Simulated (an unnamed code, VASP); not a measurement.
AlN in VASP and in the unnamed code

Contents of INCAR:

```
SYSTEM = AlN
PREC = Accurate
ENCUT = 520
EDIFF = 1E-6
ISMEAR = 0
SIGMA = 0.03
LREAL = .FALSE.
LASPH = .TRUE.
NELM = 120
ALGO = Normal
ISIF = 2
LWAVE = .FALSE.
LCHARG = .FALSE.
LDIPOL = .TRUE.
IDIPOL = 3
DIPOL = 0.5 0.5 0.500
GGA = PE
NBANDS = 51
GGA_COMPAT = .FALSE.
NELMDL = -8
```

The input KPOINTS:

```
regular mesh
0
G
  8 6 1
  0 0 0
```

The input POSCAR:

```
AlN
1.0
    3.1130547311      0.0000000000      0.0000000000
    0.0000000000      4.4025242234      0.0000000000
    0.0000000000      0.0000000000     26.4522080690
Al N
9 9
Direct
    0.0000000000      0.0000000000      0.2646281922
    0.5000000000      0.5000000000      0.3234725691
    0.0000000000      0.0000000000      0.3823131461
    0.5000000000      0.5000000000      0.4411575230
    0.0000000000      0.0000000000      0.5000018999
    0.5000000000      0.5000000000      0.5588424770
    0.0000000000      0.0000000000      0.6176868539
    0.5000000000      0.5000000000      0.6765274309
    0.0000000000      0.0000000000      0.7353718078
    0.5000000000      0.2500000000      0.2646281922
    0.0000000000      0.7500000000      0.3234725691
    0.5000000000      0.2500000000      0.3823131461
    0.0000000000      0.7500000000      0.4411575230
    0.5000000000      0.2500000000      0.5000018999
    0.0000000000      0.7500000000      0.5588424770
    0.5000000000      0.2500000000      0.6176868539
    0.0000000000      0.7500000000      0.6765274309
    0.5000000000      0.2500000000      0.7353718078
```

Input for the unnamed code:

```yaml
crystal:
  lattice:
    - [3.1130547311, 0.0, 0.0]
    - [0.0, 4.4025242234, 0.0]
    - [0.0, 0.0, 26.452208069]
  atoms:
    - { symbol: Al, position: [0.0, 0.0, 0.2646281922] }
    - { symbol: "N", position: [0.5, 0.25, 0.2646281922] }
    - { symbol: Al, position: [0.5, 0.5, 0.3234725691] }
    - { symbol: "N", position: [0.0, 0.75, 0.3234725691] }
    - { symbol: Al, position: [0.0, 0.0, 0.3823131461] }
    - { symbol: "N", position: [0.5, 0.25, 0.3823131461] }
    - { symbol: Al, position: [0.5, 0.5, 0.441157523] }
    - { symbol: "N", position: [0.0, 0.75, 0.441157523] }
    - { symbol: Al, position: [0.0, 0.0, 0.5000018999] }
    - { symbol: "N", position: [0.5, 0.25, 0.5000018999] }
    - { symbol: Al, position: [0.5, 0.5, 0.558842477] }
    - { symbol: "N", position: [0.0, 0.75, 0.558842477] }
    - { symbol: Al, position: [0.0, 0.0, 0.6176868539] }
    - { symbol: "N", position: [0.5, 0.25, 0.6176868539] }
    - { symbol: Al, position: [0.5, 0.5, 0.6765274309] }
    - { symbol: "N", position: [0.0, 0.75, 0.6765274309] }
    - { symbol: Al, position: [0.0, 0.0, 0.7353718078] }
    - { symbol: "N", position: [0.5, 0.25, 0.7353718078] }
basis:
  ecutwfc: 420
kpoints:
  mp_grid: { grid: [8, 6, 1] }
hamiltonian:
  xc: pbe
  pseudopotentials: { kind: paw, paw: { folder: soft_1 } }
scf:
  occupations: { method: gaussian, width: 0.03 }
  n_extra_bands: 12
  max_iter: 160
output:
  forces: true
  eigenvalues: true
  write_density: true
  write_potential: true
  elf: true
  volumetric_format: npy
efield:
  axis: 3
  dipole_correction: true
```

Alike in both runs: task single point; functional PBE; k mesh 8 × 6 × 1; occupations gaussian, width 0.03 eV; no spin polarisation.

|  | VASP | unnamed code |
| --- | --- | --- |
| version | VASP 6.6.1 | unnamed code |
| potentials or method | VASP PAW PBE potentials, release 64 (Al, N) | scalar-relativistic, plane waves, PAW |
| plane-wave cutoff (eV) | 520 | 420 |
| valence electrons in the cell | 72 | 72 |

The unnamed code gave:

* gap on the k mesh at the Fermi level (eV): 1.49
* least direct gap on the mesh (eV): 1.83
* rms of the force components (eV/Å): 0.732

Problem. Estimate VASP's values.

Solution. gap on the k mesh at the Fermi level (eV): 1.48; least direct gap on the mesh (eV): 1.82; rms of the force components (eV/Å): 0.733.

The functional is the same, so the differences come from potentials, cutoffs and numerics. The unnamed code's warnings: xc potential rough in thin density.

Time and hardware:

- unnamed code: 14 s of wall time on 4 threads of an Arm Neoverse V2, started by `dft run input.yaml --threads 4 --pin off --max-ram 10240MiB --backend cpu --events-out ev --progress --plain --runs-dir out`.

Each time is that of a single run on a shared host, so it is rough. A run may also have computed things that aren't shown. The unnamed code was a development build. These times show the scale of the cost.
